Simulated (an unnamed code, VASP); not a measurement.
# Two plane-wave programs on NaIr

```xyz
2
Lattice="1.3915 -2.3226 0.0000 1.3915 2.3226 0.0000 0.0000 0.0000 5.0852" Properties=species:S:1:pos:R:3 pbc="T T T"
Na    0.0000    0.0000    0.0000
Ir    1.3915    0.0000    2.5426
```

Alike in both runs: functional PBE; k mesh 22 × 22 × 12; occupations gaussian, width 0.1 eV; no spin polarisation.

The unnamed code relaxed the structure, and its values are those at the end. VASP's run is a single point on that final structure, the one shown.

|  | VASP | unnamed code |
| --- | --- | --- |
| version | VASP 6.6.1 | unnamed code |
| potentials or method | VASP PAW PBE potentials, release 64 (Na_pv, Ir) | scalar-relativistic, plane waves, PAW |
| plane-wave cutoff (eV) | 520 | 420 |
| valence electrons in the cell | 16 | 26 |

The unnamed code gave:

| Property | Result |
| --- | --- |
| gap on the k mesh at the Fermi level (eV) | none |
| pressure (GPa) | 0.0 |

Q: Estimate VASP's values.

A: gap on the k mesh at the Fermi level (eV): none; pressure (GPa): 0.1.

A gap of «none» marks a metal or a gap that the smearing closes. VASP's potentials hold 16 valence electrons a cell and the unnamed code's 26, so a difference there can come from the potentials and not from the codes.

Neither program's run includes spin-orbit coupling.

How long it took:

- unnamed code: 90 s of wall time on 1 thread of an Arm Neoverse V2, started by `dft run input.yaml --threads 1 --pin off --max-ram 2048MiB --backend cpu --events-out ev --progress --plain --runs-dir out`.

Each time is that of a single run on a shared host, so it is rough. The unnamed code's time covers its whole relaxation, of 4 steps. The unnamed code was a development build. These times show the scale of the cost.
